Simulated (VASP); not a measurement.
# Si (P6/mmm) in VASP: notebook, part 2 of 2

VASP 6.6.1. Earlier steps stand in the parts before.

**4. Single point, PBE**

This run uses another cell than the first one, of 13.14 Å³/atom.

Contents of INCAR:

```
PREC = Accurate
ENCUT = 500
EDIFF = 1E-6
ISMEAR = 1
SIGMA = 0.05
LREAL = False
LASPH = True
NELM = 120
ALGO = Normal
ISIF = 2
LWAVE = False
LCHARG = False
GGA = PE
NBANDS = 8
GGA_COMPAT = False
```

Contents of KPOINTS:

```
Automatic mesh
0
Gamma
  12 12 12
```

Contents of POSCAR:

```
Si
1.0
    2.5085314188      0.0000000000      0.0000000000
   -1.2542657094      2.1724519348      0.0000000000
    0.0000000000      0.0000000000      2.4112144955
Si
1
Direct
    0.0000000000      0.0000000000      0.0000000000
```

Potentials or basis: VASP PAW PBE potentials, release 64 (Si).

Launch:

```bash
> cat potpaw_PBE.64/Si/POTCAR > POTCAR
> mpirun -np 1 vasp_std > vasp.out
```

OUTCAR:

```text
PREC = Accurate
   ENCUT = 500
   EDIFF = 1E-6
   ISMEAR = 1
   LREAL = False
   LASPH = True
   NELM = 120
   ISIF = 2
   GGA = PE

 ion  position               nearest neighbor table
   1  0.000  0.000  0.000-

  LATTYP: Found a hexagonal cell.
 ALAT       =     2.5085314188
 C/A-ratio  =     0.9612056191

  Lattice vectors:

 A1 = (   2.5085314188,   0.0000000000,   0.0000000000)
 A2 = (  -1.2542657094,   2.1724519348,   0.0000000000)
 A3 = (   0.0000000000,   0.0000000000,   2.4112144955)

Analysis of symmetry for initial positions (statically):
=====================================================================
 Subroutine PRICEL returns:
 Original cell was already a primitive cell.

 Routine SETGRP: Setting up the symmetry group for a
 hexagonal supercell.

 Subroutine GETGRP returns: Found 24 space group operations
 (whereof 24 operations were pure point group operations)
 out of a pool of 24 trial point group operations.

The static configuration has the point symmetry D_6h.

Analysis of symmetry for dynamics (positions and initial velocities):
=====================================================================
 Subroutine PRICEL returns:
 Original cell was already a primitive cell.

 Routine SETGRP: Setting up the symmetry group for a
 hexagonal supercell.

 Subroutine GETGRP returns: Found 24 space group operations
 (whereof 24 operations were pure point group operations)
 out of a pool of 24 trial point group operations.

The dynamic configuration has the point symmetry D_6h.

 Subroutine INISYM returns: Found 24 space group operations
 (whereof 24 operations are pure point group operations),
 and found     1 'primitive' translations

----------------------------------------------------------------------------------------

[... 108 lines left out ...]
   IMIX   =      4    mixing-type and parameters
     AMIX     =   0.40;   BMIX     =  1.00
     AMIX_MAG =   1.60;   BMIX_MAG =  1.00
  volume/ion in A,a.u.               =      13.14        88.68
  Fermi-wavevector in a.u.,A,eV,Ry     =   1.101268  2.081095 16.501023  1.212791
  Thomas-Fermi vector in A             =   2.237692
   LORBIT       =      0    0 simple, 1 ext, 2 COOP (PROOUT), +10 PAW based schemes
   GGA     = PE    functional components
   LHFCALC =     F    Hartree Fock is set to
   AEXX    =    0.0000 exact exchange contribution
   IVDW    =     0    specifies the selected vdW correction
   LEPSILON=     F    determine dielectric tensor
   LRPA    =     F    only Hartree local field effects (RPA)
 non-spin polarized calculation
 Methfessel and Paxton  Order N= 1 SIGMA  =   0.05
  energy-cutoff  :      500.00
  volume of cell :       13.14
 maximum number of plane-waves:       351
   NGX =  9   NGY =  9   NGZ =  9

 number of electron       4.0000000 magnetization

 Free energy of the ion-electron system (eV)
  ---------------------------------------------------
  ext. energy  EPLUGINS =         0.00000000
  ---------------------------------------------------
  free energy    TOTEN  =        -5.00356855 eV

  energy without entropy =       -5.00345500  energy(sigma->0) =       -5.00353070

 E-fermi :  11.1186     XC(G=0): -11.5196

 val. band max:       11.0939156830   @ k =   0.2500   0.0833   0.2500
 cond. band min:      11.1240234840   @ k =   0.3333   0.2500   0.4167
 fundamental gap:      0.0301078010
 Fermi energy:        11.1186179494

 k-point     1 :       0.0000    0.0000    0.0000
  band No.  band energies     occupation
      1      -3.9901      2.00000
      2      18.5133      0.00000
      3      19.2865      0.00000
      4      23.2649      0.00000
      5      23.2649      0.00000
      6      24.1488      0.00000
      7      24.1488      0.00000
      8      29.8148      0.00000
[... 243 lines left out ...]
 k-point    24 :       0.3333    0.0000    0.0833
  band No.  band energies     occupation
      1      -0.4378      2.00000
      2       9.2996      2.00000
      3      17.7511      0.00000
      4      18.0420      0.00000
      5      21.2432      0.00000
      6      28.0180      0.00000
      7      28.9693      0.00000
      8      34.9234      0.00000

 [... further k-points ...]

------------------------ aborting loop because EDIFF is reached ----------------------------------------

  FORCE on cell =-STRESS in cart. coord.  units (eV):
  Direction    XX          YY          ZZ          XY          YZ          ZX
  --------------------------------------------------------------------------------------
  -------------------------------------------------------------------------------------
  Total        1.6290312      1.6290312      1.6328916      0.0000000     -0.0000000      0.0000000
  in kB      198.6252300    198.6252300    199.0959209      0.0000000     -0.0000000      0.0000000
  external PRESSURE =     198.7821270 kB  Pullay stress =       0.0000000 kB

 VOLUME and BASIS-vectors are now :
 -----------------------------------------------------------------------------
  energy-cutoff  :      500.00
  volume of cell :       13.14
      direct lattice vectors                 reciprocal lattice vectors
     2.508531419  0.000000000  0.000000000     0.398639615  0.230154689  0.000000000
    -1.254265709  2.172451935  0.000000000     0.000000000  0.460309379  0.000000000
     0.000000000  0.000000000  2.411214495     0.000000000  0.000000000  0.414728761

 POSITION                                       TOTAL-FORCE (eV/Angst)
 -----------------------------------------------------------------------------------
      0.00000      0.00000      0.00000         0.000000      0.000000      0.000000
 -----------------------------------------------------------------------------------
    total drift:                               -0.000000      0.000000      0.000000

  FREE ENERGIE OF THE ION-ELECTRON SYSTEM (eV)
  ---------------------------------------------------
  free  energy   TOTEN  =        -5.0035685493 eV

  energy  without entropy=       -5.0034550027  energy(sigma->0) =       -5.00353070
```

Run time: 6 s. Hardware: 1 thread of Intel Xeon Platinum 8259CL at 2.50GHz (Skylake/Cascade Lake), shared host; peak memory 0.12 GiB.

Results:

- Free energy: -5.0036 eV
- Pressure: 19.9 GPa
- Band gap on the k mesh: zero (bands 2 and 3 overlap by 12.43 eV)

Caveat: the cell stands under pressure.

**5. Summary**

```csv
cell,gap on the mesh (eV),pressure (GPa)
"a = 2.433, b = 2.433, c = 2.344 Å, angles 90.0, 90.0, 120.0°, 1 atom",none,39.8
"a = 2.468, b = 2.468, c = 2.375 Å, angles 90.0, 90.0, 120.0°, 1 atom",none,29.9
"a = 2.509, b = 2.509, c = 2.411 Å, angles 90.0, 90.0, 120.0°, 1 atom",none,19.9
```

Alike in all rows: task single point; level PBE; potentials or basis VASP PAW PBE potentials, release 64 (Si); no spin polarisation; k mesh 12 × 12 × 12; cutoff (eV) 500; smearing methfessel-paxton 0.05 eV.

Caveats: the cell stands under pressure.

Total energies depend on the potentials used, so only differences within one code and one set of settings carry meaning.

The gap in the log of VASP goes by the Fermi energy; the results here count the filled bands.